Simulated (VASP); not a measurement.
# InF (wurtzite type) (P6_3mc) in VASP: notebook

Runs on InF (wurtzite type). Level: PBE. Tasks: single point, relaxation of cell and atoms.

Everything below comes from runs of VASP 6.6.1. Logs are shortened: lines on timing, memory, paths and dates and some standing lists are left out, and cuts for length are marked.

## (1) The cell of the first run

Symmetry: P6_3mc, No. 186, hexagonal system. Conventional cell: a = 3.644 Å, b = 3.644 Å, c = 8.905 Å, α = 90.00°, β = 90.00°, γ = 120.00°. Within 3.2 Å of In (site symmetry 3m) lie 4 F at 2.45 to 3.19 Å. F (site symmetry 3m) has 4 In at 2.45 to 3.19 Å within 3.2 Å.

## (2) Single point, PBE

File INCAR:

```
PREC = Accurate
ENCUT = 520
EDIFF = 1E-7
ISMEAR = -1
SIGMA = 0.05
LREAL = False
LASPH = True
NELM = 60
ALGO = Normal
ISIF = 2
LWAVE = False
LCHARG = False
GGA = PE
NBANDS = 28
```

File KPOINTS:

```
regular mesh
0
Gamma
  14 14 8
```

File POSCAR:

```
InF
1.0
    3.6442862491      0.0000000000      0.0000000000
   -1.8221431245      3.1560444703      0.0000000000
    0.0000000000      0.0000000000      8.9050906643
In F
2 2
Direct
    0.3333333333      0.6666666667      0.0088071711
    0.6666666667      0.3333333333      0.5088071711
    0.3333333333      0.6666666667      0.3671928289
    0.6666666667      0.3333333333      0.8671928289
```

Potentials or basis: VASP PAW PBE potentials, release 64 (In_d, F).

On the command line:

```
cat potpaw_PBE.64/In_d/POTCAR potpaw_PBE.64/F/POTCAR > POTCAR
mpirun -np 1 vasp_std > vasp.out
```

OUTCAR:

```text
PREC = Accurate
   ENCUT = 520
   EDIFF = 1E-7
   ISMEAR = -1
   LREAL = False
   LASPH = True
   NELM = 60
   ISIF = 2
   GGA = PE

 ion  position               nearest neighbor table
   1  0.333  0.667  0.009-   4 2.45   4 2.45   4 2.45
   2  0.667  0.333  0.509-   3 2.45   3 2.45   3 2.45
   3  0.333  0.667  0.367-   2 2.45   2 2.45   2 2.45
   4  0.667  0.333  0.867-   1 2.45   1 2.45   1 2.45

  LATTYP: Found a hexagonal cell.
 ALAT       =     3.6442862491
 C/A-ratio  =     2.4435760683

  Lattice vectors:

 A1 = (   3.6442862491,   0.0000000000,   0.0000000000)
 A2 = (  -1.8221431245,   3.1560444703,   0.0000000000)
 A3 = (   0.0000000000,   0.0000000000,   8.9050906643)

Analysis of symmetry for initial positions (statically):
=====================================================================
 Subroutine PRICEL returns:
 Original cell was already a primitive cell.

 Routine SETGRP: Setting up the symmetry group for a
 hexagonal supercell.

 Subroutine GETGRP returns: Found 12 space group operations
 (whereof  6 operations were pure point group operations)
 out of a pool of 24 trial point group operations.

The static configuration has the point symmetry C_3v.
 The point group associated with its full space group is C_6v.

Analysis of symmetry for dynamics (positions and initial velocities):
=====================================================================
 Subroutine PRICEL returns:
 Original cell was already a primitive cell.

 Routine SETGRP: Setting up the symmetry group for a
 hexagonal supercell.

 Subroutine GETGRP returns: Found 12 space group operations
 (whereof  6 operations were pure point group operations)
 out of a pool of 24 trial point group operations.

The dynamic configuration has the point symmetry C_3v.
 The point group associated with its full space group is C_6v.

 Subroutine INISYM returns: Found 12 space group operations
 (whereof  6 operations are pure point group operations),
 and found     1 'primitive' translations

----------------------------------------------------------------------------------------

                                     Primitive cell

  volume of cell :     102.4222

  direct lattice vectors                    reciprocal lattice vectors
     3.644286249  0.000000000  0.000000000     0.274402155  0.158426158  0.000000000
    -1.822143124  3.156044470  0.000000000     0.000000000  0.316852316  0.000000000
     0.000000000  0.000000000  8.905090664     0.000000000  0.000000000  0.112295319

  length of vectors
     3.644286249  3.644286249  8.905090664     0.316852316  0.316852316  0.112295319

  position of ions in fractional coordinates (direct lattice)
     0.333333333  0.666666667  0.008807171
     0.666666667  0.333333333  0.508807171
     0.333333333  0.666666667  0.367192829
     0.666666667  0.333333333  0.867192829

  ion indices of the primitive-cell ions
   primitive index   ion index
                 1           1
                 2           2
                 3           3
                 4           4

----------------------------------------------------------------------------------------

 KPOINTS: regular mesh

Automatic generation of k-mesh.
 Grid dimensions read from file:
 generate k-points for:   14   14    8

 Generating k-lattice:

  Cartesian coordinates                     Fractional coordinates (reciprocal lattice)
     0.019600154  0.011316154  0.000000000     0.071428571  0.000000000  0.000000000
     0.000000000  0.022632308  0.000000000     0.000000000  0.071428571  0.000000000
     0.000000000  0.000000000  0.014036915     0.000000000  0.000000000  0.125000000

  Length of vectors
     0.022632308  0.022632308  0.014036915

  Shift w.r.t. Gamma in fractional coordinates (k-lattice)
     0.000000000  0.000000000  0.000000000

 Subroutine IBZKPT returns following result:
 ===========================================

 Found    120 irreducible k-points:

 Following reciprocal coordinates:
            Coordinates               Weight
  0.000000  0.000000  0.000000      1.000000
  0.071429  0.000000  0.000000      6.000000
  0.142857  0.000000  0.000000      6.000000
  0.214286  0.000000  0.000000      6.000000
  0.285714  0.000000  0.000000      6.000000
  0.357143  0.000000  0.000000      6.000000
[... 16 lines left out ...]
  0.285714  0.285714  0.000000      6.000000
  0.357143  0.285714  0.000000      6.000000
 [... further k-points ...]
   k-points           NKPTS =    120   k-points in BZ     NKDIM =    120   number of bands    NBANDS=     28
   number of dos      NEDOS =    301   number of ions     NIONS =      4
   total plane-waves  NPLWV =  54880
   dimension x,y,z NGX =    28 NGY =   28 NGZ =   70
   dimension x,y,z NGXF=    56 NGYF=   56 NGZF=  140
   ions per type =               2   2
   NGX,Y,Z   is equivalent  to a cutoff of  12.77, 12.77, 13.07 a.u.
   NGXF,Y,Z  is equivalent  to a cutoff of  25.55, 25.55, 26.14 a.u.
 SYSTEM =  unknown system
   PREC   = accura    normal or accurate (medium, high low for compatibility)
   ISTART =      0    job   : 0-new  1-cont  2-samecut
   ICHARG =      2    charge: 1-file 2-atom 10-const
   ISPIN  =      1    spin polarized calculation?
   LNONCOLLINEAR =      F non collinear calculations
   LSORBIT =      F    spin-orbit coupling
   LASPH  =      T    aspherical Exc in radial PAW
   ENCUT  =  520.0 eV  38.22 Ry    6.18 a.u.   6.78  6.78 16.56*2*pi/ulx,y,z
   NELM   =     60;   NELMIN=  2; NELMDL= -5     # of ELM steps
   EDIFF  = 0.1E-06   stopping-criterion for ELM
   LREAL  =      F    real-space projection
   EDIFFG = 0.1E-05   stopping-criterion for IOM
   NSW    =      0    number of steps for IOM
   IBRION =     -1    ionic relax: 0-MD 1-quasi-New 2-CG
   NFREE  =      0    steps in history (QN), initial steepest desc. (CG)
   ISIF   =      2    stress and relaxation
   ISYM   =      2    0-nonsym 1-usesym 2-fastsym
   POTIM  = 0.5000    time-step for ionic-motion
   TEBEG  =    0.0;   TEEND  =   0.0 temperature during run
   PSTRESS=    0.0 pullay stress
   NELECT =      40.0000    total number of electrons
   NUPDOWN=      -1.0000    fix difference up-down
   EMIN   =  10.00;   EMAX   =-10.00  energy-range for DOS
   EFERMI =   0.00;   METHOD = LEGACY
   ISMEAR =    -1;   SIGMA  =   0.05  broadening in eV -4-tet -1-fermi 0-gaus
   EFERMI_NEDOS =   21; number of points for ismear=-14 and -15
   IALGO  =     38    algorithm
   IMIX   =      4    mixing-type and parameters
     AMIX     =   0.40;   BMIX     =  1.00
     AMIX_MAG =   1.60;   BMIX_MAG =  1.00
  volume/ion in A,a.u.               =      25.61       172.79
  Fermi-wavevector in a.u.,A,eV,Ry     =   1.196640  2.261322 19.482826  1.431947
  Thomas-Fermi vector in A             =   2.332575
   LORBIT       =      0    0 simple, 1 ext, 2 COOP (PROOUT), +10 PAW based schemes
   GGA     = PE    functional components
   LHFCALC =     F    Hartree Fock is set to
   AEXX    =    0.0000 exact exchange contribution
   IVDW    =     0    specifies the selected vdW correction
   LEPSILON=     F    determine dielectric tensor
   LRPA    =     F    only Hartree local field effects (RPA)
 non-spin polarized calculation
  energy-cutoff  :      520.00
  volume of cell :      102.42
 maximum number of plane-waves:      2793
 NGX is ok and might be reduce to    28

 number of electron      39.9999997 magnetization

 Free energy of the ion-electron system (eV)
  ---------------------------------------------------
  ext. energy  EPLUGINS =         0.00000000
  ---------------------------------------------------
  free energy    TOTEN  =       -14.98811310 eV

  energy without entropy =      -14.98811310  energy(sigma->0) =      -14.98811310

 E-fermi :   2.7413     XC(G=0):  -8.0803

 val. band max:        1.9211824793   @ k =   0.3571   0.2857   0.0000
 cond. band min:       3.5376859768   @ k =   0.5000   0.0000   0.0000
 fundamental gap:      1.6165034975
 Fermi energy:         2.7413345843

 k-point     1 :       0.0000    0.0000    0.0000
  band No.  band energies     occupation
      1     -20.4104      2.00000
      2     -20.4046      2.00000
      3     -11.6064      2.00000
      4     -11.6064      2.00000
      5     -11.6059      2.00000
      6     -11.6059      2.00000
[... 20 lines left out ...]
     27      10.7907      0.00000
     28      14.4993      0.00000

 k-point     2 :       0.0714    0.0000    0.0000
  band No.  band energies     occupation
      1     -20.4074      2.00000
      2     -20.4019      2.00000
      3     -11.6058      2.00000
      4     -11.6052      2.00000
      5     -11.5990      2.00000
      6     -11.5985      2.00000
[... 20 lines left out ...]
     27      10.6637      0.00000
     28      14.0463      0.00000

 k-point     3 :       0.1429    0.0000    0.0000
  band No.  band energies     occupation
      1     -20.3997      2.00000
      2     -20.3947      2.00000
      3     -11.6074      2.00000
      4     -11.6045      2.00000
      5     -11.5785      2.00000
      6     -11.5779      2.00000
[... 20 lines left out ...]
     27      10.3267      0.00000
     28      13.0958      0.00000

 k-point     4 :       0.2143    0.0000    0.0000
  band No.  band energies     occupation
      1     -20.3889      2.00000
      2     -20.3846      2.00000
      3     -11.6114      2.00000
      4     -11.6069      2.00000
      5     -11.5495      2.00000
      6     -11.5485      2.00000
[... 578 lines left out ...]
     27      10.1519      0.00000
     28      11.8410      0.00000

 k-point    23 :       0.2857    0.2857    0.0000
  band No.  band energies     occupation
      1     -20.3512      2.00000
      2     -20.3504      2.00000
      3     -11.5612      2.00000
      4     -11.5539      2.00000
      5     -11.5464      2.00000
      6     -11.5443      2.00000
[... 20 lines left out ...]
     27      10.2084      0.00000
     28      11.8658      0.00000

 k-point    24 :       0.3571    0.2857    0.0000
  band No.  band energies     occupation
      1     -20.3494      2.00000
      2     -20.3489      2.00000
      3     -11.5623      2.00000
      4     -11.5527      2.00000
      5     -11.5404      2.00000
      6     -11.5397      2.00000
[... 20 lines left out ...]
     27      10.0519      0.00000
     28      12.2977      0.00000

 [... further k-points ...]

------------------------ aborting loop because EDIFF is reached ----------------------------------------

  FORCE on cell =-STRESS in cart. coord.  units (eV):
  Direction    XX          YY          ZZ          XY          YZ          ZX
  --------------------------------------------------------------------------------------
  -------------------------------------------------------------------------------------
  Total       -0.0376422     -0.0376422     -0.0575881     -0.0000000      0.0000000      0.0000000
  in kB       -0.5888321     -0.5888321     -0.9008437     -0.0000000      0.0000000      0.0000000
  external PRESSURE =      -0.6928360 kB  Pullay stress =       0.0000000 kB

 VOLUME and BASIS-vectors are now :
 -----------------------------------------------------------------------------
  energy-cutoff  :      520.00
  volume of cell :      102.42
      direct lattice vectors                 reciprocal lattice vectors
     3.644286249  0.000000000  0.000000000     0.274402155  0.158426158  0.000000000
    -1.822143124  3.156044470  0.000000000     0.000000000  0.316852316  0.000000000
     0.000000000  0.000000000  8.905090664     0.000000000  0.000000000  0.112295319

 POSITION                                       TOTAL-FORCE (eV/Angst)
 -----------------------------------------------------------------------------------
     -0.00000      2.10403      0.07843         0.000000      0.000000      0.017305
      1.82214      1.05201      4.53097        -0.000000      0.000000      0.017305
     -0.00000      2.10403      3.26989        -0.000000      0.000000     -0.017305
      1.82214      1.05201      7.72243         0.000000     -0.000000     -0.017305
 -----------------------------------------------------------------------------------
    total drift:                               -0.000000      0.000001      0.000039

  FREE ENERGIE OF THE ION-ELECTRON SYSTEM (eV)
  ---------------------------------------------------
  free  energy   TOTEN  =       -14.9881131046 eV

  energy  without entropy=      -14.9881130964  energy(sigma->0) =      -14.98811310
```

It took 2.9 min on 1 thread of Intel Xeon 6975P-C (Granite Rapids), shared host; peak memory 0.42 GiB.

What came out:

```yaml
Free_energy: -14.9881 eV
Pressure: -0.1 GPa
Largest_force: 0.017 eV/Å
Band_gap_on_the_k_mesh: 1.62 eV (least direct gap 1.83 eV)
```

Forces on the atoms (eV/Å):
```
In   0.000  0.000  0.017
In   0.000  0.000  0.017
F    0.000  0.000 -0.017
F    0.000  0.000 -0.017
```

Caveat: spin-orbit coupling is left out, which moves the levels of the heavy elements. A k mesh can miss the band edges.

## (3) Relaxation of cell and atoms, PBE

This run uses another cell than the first one, of 13.93 Å³/atom.

File INCAR:

```
SYSTEM = InF
  PREC = Accurate
  ENCUT = 600
  EDIFF = 1E-6
  ISMEAR = -1
  SIGMA = 0.05
  LREAL = .False.
  LASPH = .True.
  NELM = 100
  ALGO = Normal
  ISIF = 3
  LWAVE = .False.
  LCHARG = .False.
  GGA = PE
  IBRION = 2
  NSW = 100
  EDIFFG = -0.005
```

File KPOINTS:

```
regular mesh
0
Gamma
  14 14 8
  0 0 0
```

File POSCAR:

```
InF
1.0
    3.4048086080      0.0000000000      0.0000000000
   -1.7024043040      2.9486507495      0.0000000000
    0.0000000000      0.0000000000      5.5498380310
In F
2 2
Direct
    0.3333333333      0.6666666667      0.0000000000
    0.6666666667      0.3333333333      0.5000000000
    0.3333333333      0.6666666667      0.3760000000
    0.6666666667      0.3333333333      0.8760000000
```

Potentials or basis: VASP PAW PBE potentials, release 64 (In_d, F).

On the command line:

```
cat potpaw_PBE.64/In_d/POTCAR potpaw_PBE.64/F/POTCAR > POTCAR
mpirun -np 1 vasp_std > vasp.out
```

Run time: 14 min. Hardware: 1 thread of Intel Xeon 6975P-C (Granite Rapids), shared host; peak memory 0.31 GiB.

Results (log left out):

| Item | Value |
| --- | --- |
| Free energy | -14.5547 eV |
| Relaxed volume | 24.45 Å³/atom |
| Relaxed cell | a = 4.065 Å, b = 4.065 Å, c = 6.835 Å, α = 90.00°, β = 90.00°, γ = 120.00° |
| Space group after relaxing (to 0.1 Å) | P6_3mc (No. 186) |
| Energy gained by relaxing | 1378.0 meV/atom |
| Ionic steps | 18 |
| Pressure after relaxing | 0.0 GPa |
| Band gap on the k mesh | 1.75 eV (least direct gap 1.95 eV) |

The path:
```csv
step,energy change (eV),largest force (eV/Å),pressure (GPa),volume (Å³)
1,0.0000,0.2609,62.62,55.72
2,-5.2156,0.0102,-6.41,112.14
3,-5.4936,0.0363,1.76,94.86
4,-5.5113,0.0251,0.05,97.97
5,-5.5099,0.0219,-0.49,98.98
6,-5.5113,0.0211,0.06,97.94
7,-5.5113,0.0217,0.01,98.06
8,-5.5113,0.0210,0.01,98.04
9,-5.5114,0.0188,0.01,98.04
10,-5.5115,0.0106,-0.01,98.05
11,-5.5115,0.0058,-0.03,98.07
12,-5.5116,0.0026,0.00,98.06
13,-5.5118,0.0022,-0.01,98.06
14,-5.5120,0.0009,-0.04,98.08
15,-5.5121,0.0029,-0.14,98.10
16,-5.5121,0.0009,-0.12,98.09
17,-5.5122,0.0010,-0.07,97.99
18,-5.5122,0.0011,0.00,97.79
```

Final structure:
```
In F
1.0
     4.06473    0.00000    0.00000
    -2.03236    3.52016    0.00000
     0.00000    0.00000    6.83466
In F
2 2
Direct
  0.33333 0.66667 0.00506
  0.66667 0.33333 0.50506
  0.33333 0.66667 0.37094
  0.66667 0.33333 0.87094
```

Levels at points of the mesh, in eV from the valence-band top:
```tsv
k point	band 17	band 18	band 19	band 20	band 21	band 22	band 23	band 24
(0.00, 0.00, 0.00)	-4.05	-4.03	-4.03	-1.15	1.86	6.52	6.59	6.59
(0.50, 0.00, 0.00)	-4.36	-4.18	-1.12	0.00	1.99	2.54	4.01	5.44
(0.00, 0.00, 0.50)	-4.11	-4.11	-2.42	-2.42	3.74	3.74	6.64	6.64
(0.50, 0.00, 0.50)	-4.32	-4.32	-0.57	-0.57	1.81	1.81	5.38	5.38
```

Caveat: the volume moved by over 15 % at a fixed basis, so the end points are rough; spin-orbit coupling is left out, which moves the levels of the heavy elements. A k mesh can miss the band edges.
